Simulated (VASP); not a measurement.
# BiP (F-43m) in VASP: single point with PBEsol

Aim: the single point of BiP with PBEsol.

Program: VASP 6.6.1. These are calculated values, not measurements. Logs are shortened: lines on timing, memory, paths and dates and some standing lists are left out, and cuts for length are marked.

### Step 1. The cell of the first run

It takes space group F-43m (No. 216, cubic). Conventional cell: a = 6.518 Å, b = 6.518 Å, c = 6.518 Å, α = 90.00°, β = 90.00°, γ = 90.00°. Bi (site symmetry -43m) has 4 P at 2.82 Å within 3.7 Å. Within 3.7 Å of P (site symmetry -43m) lie 4 Bi at 2.82 Å.

### Step 2. Single point, PBEsol

Contents of INCAR:

```
SYSTEM = BiP
PREC     = Accurate       ! precision mode
ENCUT    = 500            ! plane-wave cutoff, eV
EDIFF    = 1E-6           ! SCF threshold, eV
ISMEAR   = 0              ! smearing method
SIGMA    = 0.05           ! smearing width, eV
LREAL    = .FALSE.        ! projectors in reciprocal space
LASPH    = .TRUE.         ! aspherical terms in the spheres
NELM     = 120            ! most SCF steps
ALGO     = Normal         ! electronic algorithm
ISIF     = 2              ! what is computed and relaxed
LWAVE    = .FALSE.        ! write WAVECAR
LCHARG   = .FALSE.        ! write CHGCAR
GGA      = PS             ! functional
NBANDS   = 17             ! bands
GGA_COMPAT= .FALSE.
```

Contents of KPOINTS:

```
Automatic mesh
0
G
  10 10 10
  0 0 0
```

Contents of POSCAR:

```
BiP
1.0
    0.0000000000      3.2590105966      3.2590105966
    3.2590105966      0.0000000000      3.2590105966
    3.2590105966      3.2590105966      0.0000000000
Bi P
1 1
Direct
    0.0000000000      0.0000000000      0.0000000000
    0.2500000000      0.2500000000      0.2500000000
```

Potentials or basis: VASP PAW PBE potentials, release 64 (Bi_d, P).

Command:

```sh
> cat potpaw_PBE.64/Bi_d/POTCAR potpaw_PBE.64/P/POTCAR > POTCAR
> mpirun -np 1 vasp_std > vasp.out
```

OUTCAR:

```text
SYSTEM = BiP
   PREC = Accurate
   ENCUT = 500
   EDIFF = 1E-6
   ISMEAR = 0
   LREAL = .FALSE.
   LASPH = .TRUE.
   NELM = 120
   ISIF = 2
   GGA = PS

 ion  position               nearest neighbor table
   1  0.000  0.000  0.000-   2 2.82   2 2.82   2 2.82   2 2.82
   2  0.250  0.250  0.250-   1 2.82   1 2.82   1 2.82   1 2.82

  LATTYP: Found a face centered cubic cell.
 ALAT       =     6.5180211932

  Lattice vectors:

 A1 = (   0.0000000000,   3.2590105966,   3.2590105966)
 A2 = (   3.2590105966,   0.0000000000,   3.2590105966)
 A3 = (   3.2590105966,   3.2590105966,   0.0000000000)

Analysis of symmetry for initial positions (statically):
=====================================================================
 Subroutine PRICEL returns:
 Original cell was already a primitive cell.

 Routine SETGRP: Setting up the symmetry group for a
 face centered cubic supercell.

 Subroutine GETGRP returns: Found 24 space group operations
 (whereof 24 operations were pure point group operations)
 out of a pool of 48 trial point group operations.

The static configuration has the point symmetry T_d .

Analysis of symmetry for dynamics (positions and initial velocities):
=====================================================================
 Subroutine PRICEL returns:
 Original cell was already a primitive cell.

 Routine SETGRP: Setting up the symmetry group for a
 face centered cubic supercell.

 Subroutine GETGRP returns: Found 24 space group operations
 (whereof 24 operations were pure point group operations)
 out of a pool of 48 trial point group operations.

The dynamic configuration has the point symmetry T_d .

 Subroutine INISYM returns: Found 24 space group operations
 (whereof 24 operations are pure point group operations),
 and found     1 'primitive' translations

----------------------------------------------------------------------------------------

                                     Primitive cell

  volume of cell :      69.2289

  direct lattice vectors                    reciprocal lattice vectors
     0.000000000  3.259010597  3.259010597    -0.153420796  0.153420796  0.153420796
     3.259010597  0.000000000  3.259010597     0.153420796 -0.153420796  0.153420796
     3.259010597  3.259010597  0.000000000     0.153420796  0.153420796 -0.153420796

  length of vectors
     4.608936986  4.608936986  4.608936986     0.265732614  0.265732614  0.265732614

  position of ions in fractional coordinates (direct lattice)
     0.000000000  0.000000000  0.000000000
     0.250000000  0.250000000  0.250000000

  ion indices of the primitive-cell ions
   primitive index   ion index
                 1           1
                 2           2

----------------------------------------------------------------------------------------

 KPOINTS: Automatic mesh

Automatic generation of k-mesh.
 Grid dimensions read from file:
 generate k-points for:   10   10   10

 Generating k-lattice:

  Cartesian coordinates                     Fractional coordinates (reciprocal lattice)
    -0.015342080  0.015342080  0.015342080     0.100000000  0.000000000  0.000000000
     0.015342080 -0.015342080  0.015342080     0.000000000  0.100000000  0.000000000
     0.015342080  0.015342080 -0.015342080     0.000000000  0.000000000  0.100000000

  Length of vectors
     0.026573261  0.026573261  0.026573261

  Shift w.r.t. Gamma in fractional coordinates (k-lattice)
     0.000000000  0.000000000  0.000000000

 Subroutine IBZKPT returns following result:
 ===========================================

 Found     47 irreducible k-points:

 Following reciprocal coordinates:
            Coordinates               Weight
  0.000000  0.000000  0.000000      1.000000
  0.100000  0.000000  0.000000      8.000000
  0.200000  0.000000  0.000000      8.000000
  0.300000  0.000000  0.000000      8.000000
  0.400000  0.000000  0.000000      8.000000
  0.500000  0.000000  0.000000      4.000000
[... 16 lines left out ...]
  0.300000  0.300000  0.000000      6.000000
  0.400000  0.300000  0.000000     24.000000
 [... further k-points ...]
   k-points           NKPTS =     47   k-points in BZ     NKDIM =     47   number of bands    NBANDS=     17
   number of dos      NEDOS =    301   number of ions     NIONS =      2
   total plane-waves  NPLWV =  46656
   dimension x,y,z NGX =    36 NGY =   36 NGZ =   36
   dimension x,y,z NGXF=    72 NGYF=   72 NGZF=   72
   ions per type =               1   1
   NGX,Y,Z   is equivalent  to a cutoff of  12.99, 12.99, 12.99 a.u.
   NGXF,Y,Z  is equivalent  to a cutoff of  25.97, 25.97, 25.97 a.u.
 SYSTEM =  BiP
   PREC   = accura    normal or accurate (medium, high low for compatibility)
   ISTART =      0    job   : 0-new  1-cont  2-samecut
   ICHARG =      2    charge: 1-file 2-atom 10-const
   ISPIN  =      1    spin polarized calculation?
   LNONCOLLINEAR =      F non collinear calculations
   LSORBIT =      F    spin-orbit coupling
   LASPH  =      T    aspherical Exc in radial PAW
   ENCUT  =  500.0 eV  36.75 Ry    6.06 a.u.   8.40  8.40  8.40*2*pi/ulx,y,z
   NELM   =    120;   NELMIN=  2; NELMDL= -5     # of ELM steps
   EDIFF  = 0.1E-05   stopping-criterion for ELM
   LREAL  =      F    real-space projection
   EDIFFG = 0.1E-04   stopping-criterion for IOM
   NSW    =      0    number of steps for IOM
   IBRION =     -1    ionic relax: 0-MD 1-quasi-New 2-CG
   NFREE  =      0    steps in history (QN), initial steepest desc. (CG)
   ISIF   =      2    stress and relaxation
   ISYM   =      2    0-nonsym 1-usesym 2-fastsym
   POTIM  = 0.5000    time-step for ionic-motion
   TEBEG  =    0.0;   TEEND  =   0.0 temperature during run
   PSTRESS=    0.0 pullay stress
   NELECT =      20.0000    total number of electrons
   NUPDOWN=      -1.0000    fix difference up-down
   EMIN   =  10.00;   EMAX   =-10.00  energy-range for DOS
   EFERMI =   0.00;   METHOD = LEGACY
   ISMEAR =     0;   SIGMA  =   0.05  broadening in eV -4-tet -1-fermi 0-gaus
   EFERMI_NEDOS =   21; number of points for ismear=-14 and -15
   IALGO  =     38    algorithm
   IMIX   =      4    mixing-type and parameters
     AMIX     =   0.40;   BMIX     =  1.00
     AMIX_MAG =   1.60;   BMIX_MAG =  1.00
  volume/ion in A,a.u.               =      34.61       233.59
  Fermi-wavevector in a.u.,A,eV,Ry     =   1.082237  2.045131 15.935647  1.171237
  Thomas-Fermi vector in A             =   2.218273
   LORBIT       =      0    0 simple, 1 ext, 2 COOP (PROOUT), +10 PAW based schemes
   GGA     = PS    functional components
   LHFCALC =     F    Hartree Fock is set to
   AEXX    =    0.0000 exact exchange contribution
   IVDW    =     0    specifies the selected vdW correction
   LEPSILON=     F    determine dielectric tensor
   LRPA    =     F    only Hartree local field effects (RPA)
 non-spin polarized calculation
 Gauss-broadening in eV      SIGMA  =   0.05
  energy-cutoff  :      500.00
  volume of cell :       69.23
 maximum number of plane-waves:      1807
 NGX is ok and might be reduce to    36

 number of electron      19.9999993 magnetization

 Free energy of the ion-electron system (eV)
  ---------------------------------------------------
  ext. energy  EPLUGINS =         0.00000000
  ---------------------------------------------------
  free energy    TOTEN  =        -9.21391460 eV

  energy without entropy =       -9.21234898  energy(sigma->0) =       -9.21313179

 E-fermi :   3.9915     XC(G=0):  -8.5938

 val. band max:        3.9152501678   @ k =   0.5000   0.4000   0.0000
 cond. band min:       3.9927954881   @ k =   0.4000   0.3000   0.0000
 fundamental gap:      0.0775453204
 Fermi energy:         3.9915067046

 k-point     1 :       0.0000    0.0000    0.0000
  band No.  band energies     occupation
      1     -18.9716      2.00000
      2     -18.9716      2.00000
      3     -18.9716      2.00000
      4     -18.9507      2.00000
      5     -18.9507      2.00000
      6      -8.8847      2.00000
[... 9 lines left out ...]
     16      11.3029      0.00000
     17      12.5051      0.00000

 k-point     2 :       0.1000    0.0000    0.0000
  band No.  band energies     occupation
      1     -18.9717      2.00000
      2     -18.9709      2.00000
      3     -18.9709      2.00000
      4     -18.9506      2.00000
      5     -18.9506      2.00000
      6      -8.8088      2.00000
[... 9 lines left out ...]
     16      10.9044      0.00000
     17      12.1536      0.00000

 k-point     3 :       0.2000    0.0000    0.0000
  band No.  band energies     occupation
      1     -18.9720      2.00000
      2     -18.9695      2.00000
      3     -18.9695      2.00000
      4     -18.9504      2.00000
      5     -18.9504      2.00000
      6      -8.5895      2.00000
[... 9 lines left out ...]
     16      10.5474      0.00000
     17      11.8540      0.00000

 k-point     4 :       0.3000    0.0000    0.0000
  band No.  band energies     occupation
      1     -18.9724      2.00000
      2     -18.9680      2.00000
      3     -18.9680      2.00000
      4     -18.9498      2.00000
      5     -18.9498      2.00000
      6      -8.2603      2.00000
[... 9 lines left out ...]
     16      10.6361      0.00000
     17      12.3114      0.00000

 k-point     5 :       0.4000    0.0000    0.0000
  band No.  band energies     occupation
      1     -18.9728      2.00000
      2     -18.9670      2.00000
      3     -18.9670      2.00000
      4     -18.9492      2.00000
      5     -18.9492      2.00000
      6      -7.9110      2.00000
[... 9 lines left out ...]
     16      11.1916      0.00000
     17      12.0037      0.00000

 k-point     6 :       0.5000    0.0000    0.0000
  band No.  band energies     occupation
      1     -18.9729      2.00000
      2     -18.9667      2.00000
      3     -18.9667      2.00000
      4     -18.9489      2.00000
      5     -18.9489      2.00000
      6      -7.7416      2.00000
[... 9 lines left out ...]
     16      11.7280      0.00000
     17      11.7280      0.00000

 k-point     7 :       0.1000    0.1000    0.0000
  band No.  band energies     occupation
      1     -18.9725      2.00000
      2     -18.9704      2.00000
      3     -18.9704      2.00000
      4     -18.9510      2.00000
      5     -18.9503      2.00000
      6      -8.7830      2.00000
[... 9 lines left out ...]
     16      11.3982      0.00000
     17      12.7609      0.00000

 k-point     8 :       0.2000    0.1000    0.0000
  band No.  band energies     occupation
      1     -18.9730      2.00000
      2     -18.9691      2.00000
      3     -18.9689      2.00000
      4     -18.9512      2.00000
      5     -18.9498      2.00000
      6      -8.6098      2.00000
[... 9 lines left out ...]
     16      11.2164      0.00000
     17      12.4441      0.00000
[... 203 lines left out ...]
      1     -18.9745      2.00000
      2     -18.9651      2.00000
      3     -18.9639      2.00000
      4     -18.9510      2.00000
      5     -18.9481      2.00000
      6      -7.5600      2.00000
[... 9 lines left out ...]
     16      11.8916      0.00000
     17      12.3541      0.00000

 k-point    20 :      -0.4000    0.2000    0.0000
  band No.  band energies     occupation
      1     -18.9734      2.00000
      2     -18.9656      2.00000
      3     -18.9642      2.00000
      4     -18.9500      2.00000
      5     -18.9490      2.00000
      6      -7.5116      2.00000
[... 9 lines left out ...]
     16      11.5790      0.00000
     17      12.6329      0.00000

 k-point    21 :      -0.3000    0.2000    0.0000
  band No.  band energies     occupation
      1     -18.9728      2.00000
      2     -18.9662      2.00000
      3     -18.9654      2.00000
      4     -18.9501      2.00000
      5     -18.9493      2.00000
      6      -7.7807      2.00000
[... 9 lines left out ...]
     16      11.6083      0.00000
     17      12.6941      0.00000

 k-point    22 :      -0.2000    0.2000    0.0000
  band No.  band energies     occupation
      1     -18.9727      2.00000
      2     -18.9672      2.00000
      3     -18.9669      2.00000
      4     -18.9508      2.00000
      5     -18.9492      2.00000
      6      -8.1356      2.00000
[... 9 lines left out ...]
     16      10.9882      0.00000
     17      13.0829      0.00000

 k-point    23 :       0.3000    0.3000    0.0000
  band No.  band energies     occupation
      1     -18.9776      2.00000
      2     -18.9635      2.00000
      3     -18.9635      2.00000
      4     -18.9530      2.00000
      5     -18.9476      2.00000
      6      -8.0027      2.00000
[... 9 lines left out ...]
     16      12.1074      0.00000
     17      14.7429      0.00000

 k-point    24 :       0.4000    0.3000    0.0000
  band No.  band energies     occupation
      1     -18.9782      2.00000
      2     -18.9623      2.00000
      3     -18.9621      2.00000
      4     -18.9532      2.00000
      5     -18.9471      2.00000
      6      -7.6808      2.00000
[... 9 lines left out ...]
     16      12.3488      0.00000
     17      14.0363      0.00000

 [... further k-points ...]

------------------------ aborting loop because EDIFF is reached ----------------------------------------

  FORCE on cell =-STRESS in cart. coord.  units (eV):
  Direction    XX          YY          ZZ          XY          YZ          ZX
  --------------------------------------------------------------------------------------
  -------------------------------------------------------------------------------------
  Total       -0.9366713     -0.9366713     -0.9366713      0.0000000      0.0000000      0.0000000
  in kB      -21.6775644    -21.6775644    -21.6775644      0.0000000      0.0000000      0.0000000
  external PRESSURE =     -21.6775644 kB  Pullay stress =       0.0000000 kB

 VOLUME and BASIS-vectors are now :
 -----------------------------------------------------------------------------
  energy-cutoff  :      500.00
  volume of cell :       69.23
      direct lattice vectors                 reciprocal lattice vectors
     0.000000000  3.259010597  3.259010597    -0.153420796  0.153420796  0.153420796
     3.259010597  0.000000000  3.259010597     0.153420796 -0.153420796  0.153420796
     3.259010597  3.259010597  0.000000000     0.153420796  0.153420796 -0.153420796

 POSITION                                       TOTAL-FORCE (eV/Angst)
 -----------------------------------------------------------------------------------
      0.00000      0.00000      0.00000        -0.000000      0.000000      0.000000
      1.62951      1.62951      1.62951         0.000000     -0.000000     -0.000000
 -----------------------------------------------------------------------------------
    total drift:                               -0.000000     -0.000000     -0.000000

  FREE ENERGIE OF THE ION-ELECTRON SYSTEM (eV)
  ---------------------------------------------------
  free  energy   TOTEN  =        -9.2139145950 eV

  energy  without entropy=       -9.2123489793  energy(sigma->0) =       -9.21313179
```

Run time: 52 s. Hardware: 1 thread of Intel Xeon (Emerald Rapids), shared host; peak memory 0.22 GiB.

Results:

```
Free energy            : -9.2139 eV
Pressure               : -2.2 GPa
Band gap on the k mesh : zero (bands 10 and 11 overlap by 0.67 eV)
```

Caveat: the PAW data sets were made with another functional, which shifts forces and pressure a little; spin-orbit coupling is left out, which moves the levels of the heavy elements.

The gap in the log of VASP goes by the Fermi energy; the results here count the filled bands.